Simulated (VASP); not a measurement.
# Cr (Im-3m) in VASP: notebook

Cr is run at these levels: r2SCAN; tasks: single point.

Everything below comes from runs of VASP 6.6.1. Logs are shortened: lines on timing, memory, paths and dates and some standing lists are left out, and cuts for length are marked.

### Step 1. The cell of the first run

Symmetry: Im-3m, No. 229, cubic system. The conventional cell has a = 2.699 Å, b = 2.699 Å, c = 2.699 Å, α = 90.00°, β = 90.00°, γ = 90.00°. Within 3.1 Å of Cr (site symmetry m-3m) lie 14 Cr at 2.34 to 2.70 Å.

### Step 2. Single point, r2SCAN (9.83 Å³/atom)

Input file POSCAR:

```
Cr
1.0
   -1.3496510146      1.3496510146      1.3496510146
    1.3496510146     -1.3496510146      1.3496510146
    1.3496510146      1.3496510146     -1.3496510146
Cr
1
Direct
    0.0000000000      0.0000000000      0.0000000000
```

Input file INCAR.step1:

```
SYSTEM = Cr
PREC = Accurate
ENCUT = 520
ISMEAR = -1
SIGMA = 0.08
LREAL = .False.
LASPH = .True.
NELM = 100
NBANDS = 12
GGA = PE
ALGO = Normal
EDIFF = 1E-4
LWAVE = .True.
LCHARG = .False.
```

Input file INCAR.step2:

```
SYSTEM = Cr
PREC = Accurate
ENCUT = 520
EDIFF = 1E-6
ISMEAR = -1
SIGMA = 0.08
LREAL = .False.
LASPH = .True.
NELM = 100
ALGO = Normal
ISIF = 2
LWAVE = .False.
LCHARG = .False.
METAGGA = R2SCAN
LMIXTAU = .True.
NBANDS = 12
ISTART = 1
```

Input file KPOINTS:

```
Automatic mesh
0
Gamma
  16 16 16
  0 0 0
```

Potentials or basis: VASP PAW PBE potentials, release 64 (Cr_pv).

Run with:

```bash
$ cat potpaw_PBE.64/Cr_pv/POTCAR > POTCAR
$ cp INCAR.step1 INCAR
$ mpirun -np 1 vasp_std > vasp.out
$ cp INCAR.step2 INCAR
$ mpirun -np 1 vasp_std > vasp.out
```

OUTCAR:

```text
SYSTEM = Cr
   PREC = Accurate
   ENCUT = 520
   EDIFF = 1E-6
   ISMEAR = -1
   LREAL = .False.
   LASPH = .True.
   NELM = 100
   ISIF = 2
   METAGGA = R2SCAN
   ISTART = 1

 ion  position               nearest neighbor table
   1  0.000  0.000  0.000-

  LATTYP: Found a body centered cubic cell.
 ALAT       =     2.6993020292

  Lattice vectors:

 A1 = (  -1.3496510146,   1.3496510146,   1.3496510146)
 A2 = (   1.3496510146,  -1.3496510146,   1.3496510146)
 A3 = (   1.3496510146,   1.3496510146,  -1.3496510146)

Analysis of symmetry for initial positions (statically):
=====================================================================
 Subroutine PRICEL returns:
 Original cell was already a primitive cell.

 Routine SETGRP: Setting up the symmetry group for a
 body centered cubic supercell.

 Subroutine GETGRP returns: Found 48 space group operations
 (whereof 48 operations were pure point group operations)
 out of a pool of 48 trial point group operations.

The static configuration has the point symmetry O_h .

Analysis of symmetry for dynamics (positions and initial velocities):
=====================================================================
 Subroutine PRICEL returns:
 Original cell was already a primitive cell.

 Routine SETGRP: Setting up the symmetry group for a
 body centered cubic supercell.

 Subroutine GETGRP returns: Found 48 space group operations
 (whereof 48 operations were pure point group operations)
 out of a pool of 48 trial point group operations.

The dynamic configuration has the point symmetry O_h .

 Subroutine INISYM returns: Found 48 space group operations
 (whereof 48 operations are pure point group operations),
 and found     1 'primitive' translations

----------------------------------------------------------------------------------------

                                     Primitive cell

  volume of cell :       9.8339

  direct lattice vectors                    reciprocal lattice vectors
    -1.349651015  1.349651015  1.349651015     0.000000000  0.370466139  0.370466139
     1.349651015 -1.349651015  1.349651015     0.370466139  0.000000000  0.370466139
     1.349651015  1.349651015 -1.349651015     0.370466139  0.370466139  0.000000000

  length of vectors
     2.337664130  2.337664130  2.337664130     0.523918238  0.523918238  0.523918238

  position of ions in fractional coordinates (direct lattice)
     0.000000000  0.000000000  0.000000000

  ion indices of the primitive-cell ions
   primitive index   ion index
                 1           1

----------------------------------------------------------------------------------------

 KPOINTS: Automatic mesh

Automatic generation of k-mesh.
 Grid dimensions read from file:
 generate k-points for:   16   16   16

 Generating k-lattice:

  Cartesian coordinates                     Fractional coordinates (reciprocal lattice)
     0.000000000  0.023154134  0.023154134     0.062500000  0.000000000  0.000000000
     0.023154134  0.000000000  0.023154134     0.000000000  0.062500000  0.000000000
     0.023154134  0.023154134  0.000000000     0.000000000  0.000000000  0.062500000

  Length of vectors
     0.032744890  0.032744890  0.032744890

  Shift w.r.t. Gamma in fractional coordinates (k-lattice)
     0.000000000  0.000000000  0.000000000

 Subroutine IBZKPT returns following result:
 ===========================================

 Found    145 irreducible k-points:

 Following reciprocal coordinates:
            Coordinates               Weight
  0.000000  0.000000  0.000000      1.000000
  0.062500  0.000000  0.000000     12.000000
  0.125000  0.000000  0.000000     12.000000
  0.187500  0.000000  0.000000     12.000000
  0.250000  0.000000  0.000000     12.000000
  0.312500  0.000000  0.000000     12.000000
[... 16 lines left out ...]
  0.187500  0.187500  0.000000     24.000000
  0.250000  0.187500  0.000000     48.000000
 [... further k-points ...]
   k-points           NKPTS =    145   k-points in BZ     NKDIM =    145   number of bands    NBANDS=     12
   number of dos      NEDOS =    301   number of ions     NIONS =      1
   total plane-waves  NPLWV =   5832
   dimension x,y,z NGX =    18 NGY =   18 NGZ =   18
   dimension x,y,z NGXF=    36 NGYF=   36 NGZF=   36
   ions per type =               1
   NGX,Y,Z   is equivalent  to a cutoff of  12.80, 12.80, 12.80 a.u.
   NGXF,Y,Z  is equivalent  to a cutoff of  25.60, 25.60, 25.60 a.u.
 SYSTEM =  Cr
   PREC   = accura    normal or accurate (medium, high low for compatibility)
   ISTART =      1    job   : 0-new  1-cont  2-samecut
   ICHARG =      0    charge: 1-file 2-atom 10-const
   ISPIN  =      1    spin polarized calculation?
   LNONCOLLINEAR =      F non collinear calculations
   LSORBIT =      F    spin-orbit coupling
   LASPH  =      T    aspherical Exc in radial PAW
   ENCUT  =  520.0 eV  38.22 Ry    6.18 a.u.   4.35  4.35  4.35*2*pi/ulx,y,z
   NELM   =    100;   NELMIN=  2; NELMDL=  0     # of ELM steps
   EDIFF  = 0.1E-05   stopping-criterion for ELM
   LREAL  =      F    real-space projection
   EDIFFG = 0.1E-04   stopping-criterion for IOM
   NSW    =      0    number of steps for IOM
   IBRION =     -1    ionic relax: 0-MD 1-quasi-New 2-CG
   NFREE  =      0    steps in history (QN), initial steepest desc. (CG)
   ISIF   =      2    stress and relaxation
   ISYM   =      2    0-nonsym 1-usesym 2-fastsym
   POTIM  = 0.5000    time-step for ionic-motion
   TEBEG  =    0.0;   TEEND  =   0.0 temperature during run
   PSTRESS=    0.0 pullay stress
   NELECT =      12.0000    total number of electrons
   NUPDOWN=      -1.0000    fix difference up-down
   EMIN   =  10.00;   EMAX   =-10.00  energy-range for DOS
   EFERMI =   0.00;   METHOD = LEGACY
   ISMEAR =    -1;   SIGMA  =   0.08  broadening in eV -4-tet -1-fermi 0-gaus
   EFERMI_NEDOS =   21; number of points for ismear=-14 and -15
   IALGO  =     38    algorithm
   IMIX   =      4    mixing-type and parameters
     AMIX     =   0.40;   BMIX     =  1.00
     AMIX_MAG =   1.60;   BMIX_MAG =  1.00
  volume/ion in A,a.u.               =       9.83        66.36
  Fermi-wavevector in a.u.,A,eV,Ry     =   1.749419  3.305922 41.640165  3.060466
  Thomas-Fermi vector in A             =   2.820336
   LORBIT       =      0    0 simple, 1 ext, 2 COOP (PROOUT), +10 PAW based schemes
   METAGGA = R2SCAN    functional components
   LHFCALC =     F    Hartree Fock is set to
   AEXX    =    0.0000 exact exchange contribution
   IVDW    =     0    specifies the selected vdW correction
   LEPSILON=     F    determine dielectric tensor
   LRPA    =     F    only Hartree local field effects (RPA)
 non-spin polarized calculation
  energy-cutoff  :      520.00
  volume of cell :        9.83
 maximum number of plane-waves:       276
 NGX is ok and might be reduce to    18
   NGX =  9   NGY =  9   NGZ =  9

 number of electron      11.9999991 magnetization

 Free energy of the ion-electron system (eV)
  ---------------------------------------------------
  ext. energy  EPLUGINS =         0.00000000
  ---------------------------------------------------
  free energy    TOTEN  =       -14.58942565 eV

  energy without entropy =      -14.57771238  energy(sigma->0) =      -14.58356901

 E-fermi :  13.3848     XC(G=0): -16.0799

 val. band max:       13.3592797180   @ k =  -0.3125   0.3125   0.1875
 cond. band min:      13.3889962795   @ k =   0.3750   0.0625   0.0625
 fundamental gap:      0.0297165615
 Fermi energy:        13.3848392744

 k-point     1 :       0.0000    0.0000    0.0000
  band No.  band energies     occupation
      1     -30.6694      2.00000
      2     -30.6694      2.00000
      3     -30.6694      2.00000
      4       4.4564      2.00000
      5      12.1992      2.00000
      6      12.1992      2.00000
      7      12.1993      2.00000
      8      15.0344      0.00000
      9      15.0344      0.00000
     10      17.0236      0.00000
     11      37.7285      0.00000
     12      37.7286      0.00000

 k-point     2 :       0.0625    0.0000    0.0000
  band No.  band energies     occupation
      1     -30.7333      2.00000
      2     -30.6880      2.00000
      3     -30.6700      2.00000
      4       4.6644      2.00000
      5      12.1097      2.00000
      6      12.1827      2.00000
      7      12.3492      2.00000
      8      14.9290      0.00000
      9      15.0396      0.00000
     10      17.0234      0.00000
     11      37.4396      0.00000
     12      37.7180      0.00000

 k-point     3 :       0.1250    0.0000    0.0000
  band No.  band energies     occupation
      1     -30.9134      2.00000
      2     -30.7407      2.00000
      3     -30.6718      2.00000
      4       5.2594      2.00000
      5      11.8609      2.00000
      6      12.1061      2.00000
      7      12.7864      1.99887
      8      14.7002      0.00000
      9      15.0597      0.00000
     10      17.0226      0.00000
     11      36.5505      0.00000
     12      37.5201      0.00000
[... 286 lines left out ...]
 k-point    23 :       0.1875    0.1875    0.0000
  band No.  band energies     occupation
      1     -31.7425      2.00000
      2     -31.0341      2.00000
      3     -30.7816      2.00000
      4       8.4079      2.00000
      5      10.7940      2.00000
      6      11.1824      2.00000
      7      14.3457      0.00001
      8      15.4713      0.00000
      9      16.2234      0.00000
     10      17.0363      0.00000
     11      31.7130      0.00000
     12      32.7486      0.00000

 k-point    24 :       0.2500    0.1875    0.0000
  band No.  band energies     occupation
      1     -31.8993      2.00000
      2     -31.1625      2.00000
      3     -30.8021      2.00000
      4       8.8859      2.00000
      5      10.5132      2.00000
      6      11.3837      2.00000
      7      14.5143      0.00000
      8      15.5994      0.00000
      9      16.9588      0.00000
     10      17.5974      0.00000
     11      29.7264      0.00000
     12      31.4504      0.00000

 [... further k-points ...]
[... 5 lines left out ...]
  --------------------------------------------------------------------------------------
  -------------------------------------------------------------------------------------
  Total        3.2952656      3.2952656      3.2952656      0.0000000      0.0000000      0.0000000
  in kB      536.8791751    536.8791751    536.8791751      0.0000000      0.0000000      0.0000000
  external PRESSURE =     536.8791751 kB  Pullay stress =       0.0000000 kB

 VOLUME and BASIS-vectors are now :
 -----------------------------------------------------------------------------
  energy-cutoff  :      520.00
  volume of cell :        9.83
      direct lattice vectors                 reciprocal lattice vectors
    -1.349651015  1.349651015  1.349651015     0.000000000  0.370466139  0.370466139
     1.349651015 -1.349651015  1.349651015     0.370466139  0.000000000  0.370466139
     1.349651015  1.349651015 -1.349651015     0.370466139  0.370466139  0.000000000

 POSITION                                       TOTAL-FORCE (eV/Angst)
 -----------------------------------------------------------------------------------
      0.00000      0.00000      0.00000        -0.000000      0.000000     -0.000000
 -----------------------------------------------------------------------------------
    total drift:                                0.000000      0.000000      0.000000

  FREE ENERGIE OF THE ION-ELECTRON SYSTEM (eV)
  ---------------------------------------------------
  free  energy   TOTEN  =       -14.5894256524 eV

  energy  without entropy=      -14.5777123754  energy(sigma->0) =      -14.58356901
```

It took 93 s on 1 thread of Intel Xeon 8259CL, shared host; peak memory 0.13 GiB.

What came out:

```
Free energy            : -14.5894 eV
Pressure               : 53.7 GPa
Band gap on the k mesh : zero (bands 6 and 7 overlap by 4.33 eV)
```

Levels at points of the mesh, in eV from the Fermi level:
```tsv
k point	band 4	band 5	band 6	band 7	band 8	band 9
(0.00, 0.00, 0.00)	-8.93	-1.19	-1.19	-1.19	1.65	1.65
(0.50, 0.00, 0.00)	-5.56	-3.22	1.52	1.62	2.13	3.59
(0.50, 0.50, 0.50)	-5.57	-5.57	3.14	3.14	3.14	3.59
```

Caveat: the cell stands under pressure; the PAW data sets were made with another functional, which shifts forces and pressure a little; the run has no spin polarisation. Spin polarisation is off, so any magnetic state and its effect on volume and gap are missing.

### Step 3. Single point, r2SCAN, collinear spin, ferromagnetic start (14.39 Å³/atom)

This run uses another cell than the first one, of 14.39 Å³/atom.

Input file POSCAR:

```
Cr
1.0
   -1.5323005238      1.5323005238      1.5323005238
    1.5323005238     -1.5323005238      1.5323005238
    1.5323005238      1.5323005238     -1.5323005238
Cr
1
Direct
    0.0000000000      0.0000000000      0.0000000000
```

Input file INCAR.step1:

```
SYSTEM = Cr
PREC = Accurate
ENCUT = 520
ISMEAR = -1
SIGMA = 0.08
LREAL = .FALSE.
LASPH = .TRUE.
NELM = 150
ISPIN = 2
MAGMOM = 3
LMAXMIX = 4
NBANDS = 16
GGA = PE
ALGO = Normal
EDIFF = 1E-4
LWAVE = .TRUE.
LCHARG = .FALSE.
```

Input file INCAR.step2:

```
SYSTEM = Cr
PREC = Accurate
ENCUT = 520
EDIFF = 1E-6
ISMEAR = -1
SIGMA = 0.08
LREAL = .FALSE.
LASPH = .TRUE.
NELM = 150
ALGO = Normal
ISIF = 2
LWAVE = .FALSE.
LCHARG = .FALSE.
ISPIN = 2
MAGMOM = 3
LORBIT = 11
LMAXMIX = 4
METAGGA = R2SCAN
LMIXTAU = .TRUE.
NBANDS = 16
ISTART = 1
```

Input file KPOINTS:

```
Automatic mesh
0
G
  16 16 16
  0 0 0
```

Potentials or basis: VASP PAW PBE potentials, release 64 (Cr_pv).

Run with:

```bash
$ cat potpaw_PBE.64/Cr_pv/POTCAR > POTCAR
$ cp INCAR.step1 INCAR
$ mpirun -np 1 vasp_std > vasp.out
$ cp INCAR.step2 INCAR
$ mpirun -np 1 vasp_std > vasp.out
```

It took 4.9 min on 1 thread of Intel Xeon 8259CL, shared host; peak memory 0.17 GiB.

The run converged. Its results:

```
Free energy                                           : -14.3506 eV
Pressure                                              : -39.7 GPa
Band gap on the k mesh                                : zero (filled and empty bands overlap)
Net moment                                            : 0.00 μB per cell
Valence electrons inside the program's atomic spheres : Cr 10.91
```

Levels at points of the mesh, in eV from the Fermi level:
Spin up:
```tsv
k point	band 4	band 5	band 6	band 7	band 8	band 9
(0.00, 0.00, 0.00)	-7.52	-0.71	-0.71	-0.71	1.17	1.17
(0.50, 0.00, 0.00)	-3.61	-1.90	0.59	1.04	1.39	2.11
(0.50, 0.50, 0.50)	-3.11	-3.11	1.82	1.82	1.82	2.86
```
Spin down:
```csv
k point,band 4,band 5,band 6,band 7,band 8,band 9
"(0.00, 0.00, 0.00)",-7.52,-0.71,-0.71,-0.71,1.17,1.17
"(0.50, 0.00, 0.00)",-3.61,-1.90,0.59,1.04,1.39,2.11
"(0.50, 0.50, 0.50)",-3.11,-3.11,1.82,1.82,1.82,2.86
```

Caveat: the cell stands under tension; the PAW data sets were made with another functional, which shifts forces and pressure a little.
